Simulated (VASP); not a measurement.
# Mg4H in VASP: notebook

Mg4H is run at these levels: PBEsol; tasks: single point, relaxation of the atoms.

All numbers are computed with VASP 6.6.1; they aren't measurements. Logs are shortened: lines on timing, memory, paths and dates and some standing lists are left out, and cuts for length are marked.

## Step 1: The cell of the first run

The cell holds a slab with vacuum, 5 atoms: a = 3.188 Å, b = 5.108 Å, c = 19.136 Å, α = 90.00°, β = 90.00°, γ = 90.00°.

## Step 2: Single point, PBEsol

Input file INCAR:

```
SYSTEM = Mg4H
PREC     = Accurate       ! precision mode
ENCUT    = 520            ! plane-wave cutoff, eV
EDIFF    = 1E-6           ! SCF threshold, eV
ISMEAR   = 0              ! smearing method
SIGMA    = 0.1            ! smearing width, eV
LREAL    = .False.        ! projectors in reciprocal space
LASPH    = .True.         ! aspherical terms in the spheres
NELM     = 100            ! most SCF steps
ALGO     = Normal         ! electronic algorithm
ISIF     = 2              ! what is computed and relaxed
LWAVE    = .False.        ! write WAVECAR
LCHARG   = .True.         ! write CHGCAR
LDIPOL   = .True.       
IDIPOL   = 3            
DIPOL    = 0.5 0.5 0.332
GGA      = PS             ! functional
LELF     = .True.         ! ELF
LVHAR    = .True.       
LVACPOTAV= .True.       
NBANDS   = 12             ! bands
```

Input file KPOINTS:

```
Automatic mesh
0
Gamma
  8 5 1
  0 0 0
```

Input file POSCAR:

```
Mg4H
1.0
    3.1881999939      0.0000000000      0.0000000000
    0.0000000000      5.1084658709      0.0000000000
    0.0000000000      0.0000000000     19.1358427726
Mg H
4 1
Direct
    0.0000000000      0.7500000000      0.2090318178
    0.5000000000      0.2500000000      0.2571276385
    0.5000000000      0.7500000000      0.3576109084
    0.0000000000      0.2500000000      0.3990335238
    0.2500000000      0.6250000000      0.4372478809
```

Potentials or basis: VASP PAW PBE potentials, release 64 (Mg, H).

On the command line:

```
$ cat potpaw_PBE.64/Mg/POTCAR potpaw_PBE.64/H/POTCAR > POTCAR
$ mpirun -np 1 vasp_std > vasp.out
```

OUTCAR:

```text
SYSTEM = Mg4H
   PREC = Accurate
   ENCUT = 520
   EDIFF = 1E-6
   ISMEAR = 0
   LREAL = .False.
   LASPH = .True.
   NELM = 100
   ISIF = 2
   GGA = PS

 ion  position               nearest neighbor table
   1  0.000  0.750  0.209-   2 3.15   2 3.15   2 3.15   2 3.15   3 3.26   3 3.26
   2  0.500  0.250  0.257-   1 3.15   1 3.15   1 3.15   1 3.15   4 3.15   4 3.15   3 3.20   3 3.20

   3  0.500  0.750  0.358-   5 1.83   4 3.11   4 3.11   4 3.11   4 3.11   2 3.20   2 3.20   1 3.26
                             1 3.26
   4  0.000  0.250  0.399-   5 2.20   3 3.11   3 3.11   3 3.11   3 3.11   2 3.15   2 3.15
   5  0.250  0.625  0.437-   3 1.83   4 2.20

  LATTYP: Found a simple orthorhombic cell.
 ALAT       =     3.1881999939
 B/A-ratio  =     1.6023040840
 C/A-ratio  =     6.0020835610

  Lattice vectors:

 A1 = (   3.1881999939,   0.0000000000,   0.0000000000)
 A2 = (   0.0000000000,   5.1084658709,   0.0000000000)
 A3 = (   0.0000000000,   0.0000000000,  19.1358427726)

Analysis of symmetry for initial positions (statically):
=====================================================================
 Subroutine PRICEL returns:
 Original cell was already a primitive cell.

 Routine SETGRP: Setting up the symmetry group for a
 simple orthorhombic supercell.

 Subroutine GETGRP returns: Found  1 space group operations
 (whereof  1 operations were pure point group operations)
 out of a pool of  8 trial point group operations.

The static configuration has the point symmetry C_1 .

Analysis of symmetry for dynamics (positions and initial velocities):
=====================================================================
 Subroutine PRICEL returns:
 Original cell was already a primitive cell.

 Routine SETGRP: Setting up the symmetry group for a
 simple orthorhombic supercell.

 Subroutine GETGRP returns: Found  1 space group operations
 (whereof  1 operations were pure point group operations)
 out of a pool of  8 trial point group operations.

The dynamic configuration has the point symmetry C_1 .

 Subroutine INISYM returns: Found  1 space group operations
 (whereof  1 operations are pure point group operations),
 and found     1 'primitive' translations

----------------------------------------------------------------------------------------

                                     Primitive cell

  volume of cell :     311.6619

  direct lattice vectors                    reciprocal lattice vectors
[... 107 lines left out ...]
   IMIX   =      4    mixing-type and parameters
     AMIX     =   0.40;   BMIX     =  1.00
     AMIX_MAG =   1.60;   BMIX_MAG =  1.00
  volume/ion in A,a.u.               =      62.33       420.64
  Fermi-wavevector in a.u.,A,eV,Ry     =   0.502259  0.949132  3.432262  0.252264
  Thomas-Fermi vector in A             =   1.511186
   LORBIT       =      0    0 simple, 1 ext, 2 COOP (PROOUT), +10 PAW based schemes
   GGA     = PS    functional components
   LHFCALC =     F    Hartree Fock is set to
   AEXX    =    0.0000 exact exchange contribution
   IVDW    =     0    specifies the selected vdW correction
   LEPSILON=     F    determine dielectric tensor
   LRPA    =     F    only Hartree local field effects (RPA)
 non-spin polarized calculation
 Gauss-broadening in eV      SIGMA  =   0.10
  energy-cutoff  :      520.00
  volume of cell :      311.66
 maximum number of plane-waves:      8432
 NGX is ok and might be reduce to    24

 dipolmoment           0.000000      0.000000     -0.001411 electrons x Angstroem

 number of electron       9.0000000 magnetization

 dipolmoment           0.000000      0.000000      0.011981 electrons x Angstroem

 Free energy of the ion-electron system (eV)
  ---------------------------------------------------
  ext. energy  EPLUGINS =         0.00000000
  ---------------------------------------------------
  free energy    TOTEN  =        -8.55027477 eV

  energy without entropy =       -8.53896420  energy(sigma->0) =       -8.54461948

 E-fermi :  -1.8712     XC(G=0):  -3.4586

 val. band max:       -1.8928756155   @ k =   0.2500   0.0000   0.0000
 cond. band min:      -1.8187461165   @ k =   0.3750   0.4000   0.0000
 fundamental gap:      0.0741294990
 Fermi energy:        -1.8711986601

 k-point     1 :       0.0000    0.0000    0.0000
  band No.  band energies     occupation
      1      -8.3476      2.00000
      2      -6.6212      2.00000
      3      -4.0527      2.00000
      4      -2.7424      2.00000
      5      -2.1832      1.99999
      6      -1.2765      0.00000
      7      -0.4486      0.00000
      8      -0.1820      0.00000
      9       1.4630      0.00000
     10       1.7051      0.00000
     11       2.2855      0.00000
     12       2.5817      0.00000
[... 286 lines left out ...]
 k-point    21 :       0.5000    0.4000    0.0000
  band No.  band energies     occupation
      1      -5.2868      2.00000
      2      -3.5096      2.00000
      3      -3.1238      2.00000
      4      -2.5713      2.00000
      5      -2.1350      1.99981
      6      -1.1787      0.00000
      7      -0.6268      0.00000
      8      -0.1766      0.00000
      9       0.6863      0.00000
     10       1.4171      0.00000
     11       2.0716      0.00000
     12       2.3927      0.00000

------------------------ aborting loop because EDIFF is reached ----------------------------------------

  FORCE on cell =-STRESS in cart. coord.  units (eV):
  Direction    XX          YY          ZZ          XY          YZ          ZX
  --------------------------------------------------------------------------------------
  -------------------------------------------------------------------------------------
  Total       -1.4058321     -1.2048040     -0.4403946     -0.4855048     -0.2436091     -0.6304078
  in kB       -7.2270388     -6.1936028     -2.2639608     -2.4958616     -1.2523347     -3.2407723
  external PRESSURE =      -5.2282008 kB  Pullay stress =       0.0000000 kB

 VOLUME and BASIS-vectors are now :
 -----------------------------------------------------------------------------
  energy-cutoff  :      520.00
  volume of cell :      311.66
      direct lattice vectors                 reciprocal lattice vectors
     3.188199994  0.000000000  0.000000000     0.313656609  0.000000000  0.000000000
     0.000000000  5.108465871  0.000000000     0.000000000  0.195753486  0.000000000
     0.000000000  0.000000000 19.135842773     0.000000000  0.000000000  0.052257954

 POSITION                                       TOTAL-FORCE (eV/Angst)
 -----------------------------------------------------------------------------------
      0.00000      3.83135      4.00000        -0.000042     -0.090617      0.205244
      1.59410      1.27712      4.92035         0.074244      0.036150     -0.049572
      1.59410      3.83135      6.84319         0.131833      0.130677     -0.231700
      0.00000      1.27712      7.63584         0.237237      0.431210      0.077171
      0.79705      3.19279      8.36711        -0.443272     -0.507421     -0.001143
 -----------------------------------------------------------------------------------
    total drift:                               -0.000096      0.000055     -0.000060

  FREE ENERGIE OF THE ION-ELECTRON SYSTEM (eV)
  ---------------------------------------------------
  free  energy   TOTEN  =        -8.5502747652 eV

  energy  without entropy=       -8.5389641991  energy(sigma->0) =       -8.54461948

 vacuum level on the upper side and lower side of the slab         2.040         1.907
```

OSZICAR:

```text
N       E                     dE             d eps       ncg     rms          rms(c)
DAV:   1     0.148585234421E+02    0.14859E+02   -0.21547E+03   504   0.434E+02
DAV:   2    -0.776867108513E+01   -0.22627E+02   -0.21515E+02   724   0.656E+01
DAV:   3    -0.921505058728E+01   -0.14464E+01   -0.14277E+01   672   0.174E+01
[... 13 lines left out ...]
DAV:  17    -0.855023066670E+01   -0.15727E-04   -0.88976E-07   588   0.329E-03    0.104E-03
DAV:  18    -0.855026136129E+01   -0.30695E-04   -0.16769E-06   556   0.403E-03    0.619E-04
DAV:  19    -0.855027241167E+01   -0.11050E-04   -0.82838E-07   588   0.258E-03    0.202E-04
DAV:  20    -0.855027411925E+01   -0.17076E-05   -0.83820E-08   536   0.933E-04    0.119E-04
DAV:  21    -0.855027476523E+01   -0.64598E-06   -0.59954E-08   520   0.673E-04
   1 F= -.85502748E+01 E0= -.85446195E+01  d E =-.113106E-01
```

stdout:

```text
POSCAR found type information on POSCAR MgH
 POSCAR found :  2 types and       5 ions
 scaLAPACK will be used
 -----------------------------------------------------------------------------
|                                                                             |
[... 23 lines left out ...]
|     field-free region was found. Please increase the size of  your cell     |
|     in the dimension of the dipole correction to obtain accurate            |
|     workfunction values.                                                    |
|                                                                             |
 -----------------------------------------------------------------------------
```

It took 50 s on 1 thread of Intel Xeon 8481C, shared host; peak memory 0.39 GiB.

Results:

```yaml
Free_energy: -8.5503 eV
Largest_force: 0.674 eV/Å
Band_gap_on_the_k_mesh: zero (an odd number of electrons rules out a gap without spin polarisation)
```

Forces in eV/Å, atoms in the order of the input:
```
Mg   0.000 -0.091  0.205
Mg   0.074  0.036 -0.050
Mg   0.132  0.131 -0.232
Mg   0.237  0.431  0.077
H   -0.443 -0.507 -0.001
```

Levels at points of the mesh, in eV from the Fermi level:
```tsv
k point	band 3	band 4	band 5	band 6	band 7	band 8
(0.00, 0.00, 0.00)	-2.18	-0.87	-0.31	0.59	1.42	1.69
(0.50, 0.00, 0.00)	-1.74	-0.44	0.92	2.41	2.44	2.67
```

Caveat: the PAW data sets were made with another functional, which shifts forces and pressure a little.

## Step 3: Relaxation of the atoms, PBEsol

Input file INCAR:

```
ALGO     = Normal         # electronic algorithm
DIPOL    = 0.5 0.5 0.339
EDIFF    = 1E-6           # SCF threshold, eV
EDIFFG   = -0.025         # ionic threshold
ENCUT    = 520            # plane-wave cutoff, eV
GGA      = PS             # functional
IBRION   = 2              # ionic algorithm
IDIPOL   = 3            
ISIF     = 2              # what is computed and relaxed
ISMEAR   = 0              # smearing method
LASPH    = T              # aspherical terms in the spheres
LCHARG   = F              # write CHGCAR
LDIPOL   = T            
LREAL    = F              # projectors in reciprocal space
LWAVE    = F              # write WAVECAR
NELM     = 80             # most SCF steps
NSW      = 36             # ionic steps
PREC     = Accurate       # precision mode
SIGMA    = 0.1            # smearing width, eV
```

Input file KPOINTS:

```
k-points
0
Gamma
  8 5 1
```

Input file POSCAR:

```
Mg4H
1.0
    3.1881999939      0.0000000000      0.0000000000
    0.0000000000      5.1084658709      0.0000000000
    0.0000000000      0.0000000000     19.1358427726
Mg H
4 1
Selective dynamics
Direct
    0.0000000000      0.7500000000      0.2090318178  F F F
    0.5000000000      0.2500000000      0.2571276385  F F F
    0.5000000000      0.7500000000      0.3576109084  F F F
    0.0000000000      0.2500000000      0.3990335238  F F F
    0.2500000000      0.3750000000      0.4719047487  F F T
```

Potentials or basis: VASP PAW PBE potentials, release 64 (Mg, H).

On the command line:

```
$ cat potpaw_PBE.64/Mg/POTCAR potpaw_PBE.64/H/POTCAR > POTCAR
$ mpirun -np 1 vasp_std > vasp.out
```

OUTCAR:

```text
EDIFF = 1E-6
   EDIFFG = -0.025
   ENCUT = 520
   GGA = PS
   IBRION = 2
   ISIF = 2
   ISMEAR = 0
   LASPH = T
   LREAL = F
   NELM = 80
   NSW = 36
   PREC = Accurate

 ion  position               nearest neighbor table
   1  0.000  0.750  0.209-   2 3.15   2 3.15   2 3.15   2 3.15   3 3.26   3 3.26
   2  0.500  0.250  0.257-   1 3.15   1 3.15   1 3.15   1 3.15   4 3.15   4 3.15   3 3.20   3 3.20

   3  0.500  0.750  0.358-   4 3.11   4 3.11   4 3.11   4 3.11   2 3.20   2 3.20   1 3.26   1 3.26

   4  0.000  0.250  0.399-   5 1.73   3 3.11   3 3.11   3 3.11   3 3.11   2 3.15   2 3.15
   5  0.250  0.375  0.472-   4 1.73

  LATTYP: Found a simple orthorhombic cell.
 ALAT       =     3.1881999939
 B/A-ratio  =     1.6023040840
 C/A-ratio  =     6.0020835610

  Lattice vectors:

 A1 = (   3.1881999939,   0.0000000000,   0.0000000000)
 A2 = (   0.0000000000,   5.1084658709,   0.0000000000)
 A3 = (   0.0000000000,   0.0000000000,  19.1358427726)

Analysis of symmetry for initial positions (statically):
=====================================================================
 Subroutine PRICEL returns:
 Original cell was already a primitive cell.

[... 419 lines left out ...]
      2      -3.8388      2.00000
      3      -3.5308      2.00000
      4      -2.8073      2.00000
      5      -2.5706      1.99998
      6      -1.4492      0.00000
      7      -1.1374      0.00000
      8      -0.4743      0.00000

------------------------ aborting loop because EDIFF is reached ----------------------------------------

 vacuum level on the upper side and lower side of the slab       (xc-potential included)         0.746        -0.905

  FORCE on cell =-STRESS in cart. coord.  units (eV):
  Direction    XX          YY          ZZ          XY          YZ          ZX
  --------------------------------------------------------------------------------------
  -------------------------------------------------------------------------------------
  Total       -0.1979465     -0.6657978     -0.5610443      0.0850008      0.5361552      0.5627047
  in kB       -1.0175943     -3.4227034     -2.8841913      0.4369682      2.7562428      2.8927271
  external PRESSURE =      -2.4414963 kB  Pullay stress =       0.0000000 kB

 VOLUME and BASIS-vectors are now :
 -----------------------------------------------------------------------------
  energy-cutoff  :      520.00
  volume of cell :      311.66
      direct lattice vectors                 reciprocal lattice vectors
     3.188199994  0.000000000  0.000000000     0.313656609  0.000000000  0.000000000
     0.000000000  5.108465871  0.000000000     0.000000000  0.195753486  0.000000000
     0.000000000  0.000000000 19.135842773     0.000000000  0.000000000  0.052257954

 POSITION                                       TOTAL-FORCE (eV/Angst)
 -----------------------------------------------------------------------------------
      0.00000      3.83135      4.00000         0.023291     -0.077286      0.243631
      1.59410      1.27712      4.92035         0.056290      0.084613     -0.103027
      1.59410      3.83135      6.84319        -0.072594     -0.103952     -0.056115
      0.00000      1.27712      7.63584        -0.539768     -0.192288     -0.087806
      0.79705      1.91567      9.03030         0.532781      0.288913      0.003317
 -----------------------------------------------------------------------------------
    total drift:                                0.000073     -0.000079      0.000025

  FREE ENERGIE OF THE ION-ELECTRON SYSTEM (eV)
  ---------------------------------------------------
  free  energy   TOTEN  =        -8.2359682453 eV

  energy  without entropy=       -8.2253948890  energy(sigma->0) =       -8.23068157

 reached required accuracy - stopping structural energy minimisation

 vacuum level on the upper side and lower side of the slab         2.957         1.111
```

Wall time 64 s (1 thread of AMD EPYC 9R45 (Zen 5), shared host); peak memory 0.32 GiB.

Results:

```
Free energy            : -8.2360 eV
Band gap on the k mesh : zero (an odd number of electrons rules out a gap without spin polarisation)
```

Final structure:
```cif
data_structure
_symmetry_space_group_name_H-M 'P 1'
_symmetry_Int_Tables_number 1
_cell_length_a 3.1882
_cell_length_b 5.1085
_cell_length_c 19.1358
_cell_angle_alpha 90.000
_cell_angle_beta 90.000
_cell_angle_gamma 90.000
_cell_volume 311.66
loop_
_atom_site_label
_atom_site_type_symbol
_atom_site_fract_x
_atom_site_fract_y
_atom_site_fract_z
_atom_site_occupancy
Mg1 Mg 0.00000 0.75000 0.20903 1
Mg2 Mg 0.50000 0.25000 0.25713 1
Mg3 Mg 0.50000 0.75000 0.35761 1
Mg4 Mg 0.00000 0.25000 0.39903 1
H1 H 0.25000 0.37500 0.47190 1
```

Caveat: the relaxation stopped at its first step, so nothing moved; the PAW data sets were made with another functional, which shifts forces and pressure a little.

The gap in the log of VASP goes by the Fermi energy; the results here count the filled bands.